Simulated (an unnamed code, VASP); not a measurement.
# Pt in VASP and in the unnamed code

```
CELL_PARAMETERS angstrom
0.00000 1.94930 1.94930
1.94930 0.00000 1.94930
1.94930 1.94930 0.00000
ATOMIC_POSITIONS crystal
Pt 0.00000 0.00000 0.00000
```

Alike in both runs: functional PBEsol; dispersion D4; k mesh 18 × 18 × 18; occupations gaussian, width 0.1 eV; no spin polarisation.

The unnamed code relaxed the structure, and its values are those at the end. VASP's run is a single point on that final structure, the one shown.

|  | VASP | unnamed code |
| --- | --- | --- |
| version | VASP 6.6.1 | unnamed code |
| potentials or method | VASP PAW PBE potentials, release 64 (Pt) | scalar-relativistic, plane waves, PAW |
| plane-wave cutoff (eV) | 500 | 420 |
| valence electrons in the cell | 10 | 18 |

```tsv
	VASP	unnamed code	unnamed code less VASP
gap on the k mesh at the Fermi level (eV)	none	none	-
pressure (GPa)	-0.4	0.0	+0.40
```

VASP's potentials were made for PBE, not for PBEsol, and the unnamed code warns of the same on its side. A gap of «none» marks a metal or a gap that the smearing closes. VASP's potentials hold 10 valence electrons a cell and the unnamed code's 18, so a difference there can come from the potentials and not from the codes.

Neither program's run includes spin-orbit coupling.

Time and hardware:

- unnamed code: 6.1 s of wall time on 2 threads of an AMD EPYC 7R13 (Zen 3), started by `dft run input.yaml --threads 2 --pin off --max-ram 22528MiB --backend cpu --events-out ev --progress --plain --runs-dir out`.

Each time is that of a single run on a host shared with other jobs, which can slow it. The unnamed code's time covers its whole relaxation, of 7 steps. The unnamed code was a development build. These times show the scale of the cost.
